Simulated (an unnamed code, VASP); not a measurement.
**W in VASP and in the unnamed code**

```
CELL_PARAMETERS angstrom
5.23333 0.00000 0.00000
0.00000 5.23333 0.00000
0.00000 0.00000 4.62948
ATOMIC_POSITIONS crystal
W 0.00000 0.00000 0.00000
W 0.50000 0.50000 0.50000
W 0.00000 0.50000 0.25000
W 0.00000 0.50000 0.75000
W 0.25000 0.00000 0.50000
W 0.75000 0.00000 0.50000
W 0.50000 0.75000 0.00000
W 0.50000 0.25000 0.00000
```

Change from the starting cell: strain +0.040 along x and y, -0.080 along z, atoms carried along.

Alike in both runs: task single point; functional PBEsol; k mesh 8 × 8 × 8; occupations gaussian, width 0.15 eV; no spin polarisation.

|  | VASP | unnamed code |
| --- | --- | --- |
| version | VASP 6.6.1 | unnamed code |
| potentials or method | VASP PAW PBE potentials, release 64 (W_sv) | scalar-relativistic, plane waves, PAW |
| plane-wave cutoff (eV) | 520 | 420 |
| valence electrons in the cell | 112 | 112 |

|  | VASP | unnamed code | unnamed code less VASP |
| --- | --- | --- | --- |
| gap on the k mesh at the Fermi level (eV) | none | none | - |
| pressure (GPa) | 7.4 | 6.4 | -1.03 |
| traceless stress, the component that is largest in VASP (GPa) | 37.35 | 36.39 | -0.963 |
| rms of the force components (eV/Å) | 0.102 | 0.098 | -0.0039 |

VASP's potentials were made for PBE, not for PBEsol. Atom by atom the forces differ by 0.004 eV/Å (rms over components). A gap of «none» marks a metal or a gap that the smearing closes. With one functional, cell and mesh, what is left measures potentials, basis and numerics.

Spin-orbit coupling is off throughout.

Cost of the runs:

- unnamed code: 13 s of wall time on 2 threads of an Arm Neoverse V2, started by `dft run input.yaml --threads 2 --pin off --max-ram 5120MiB --backend cpu --events-out ev --progress --plain --runs-dir out`.

Each time is that of a single run on a shared host, so it is rough. A time includes anything else that the run computed. The unnamed code was a development build.
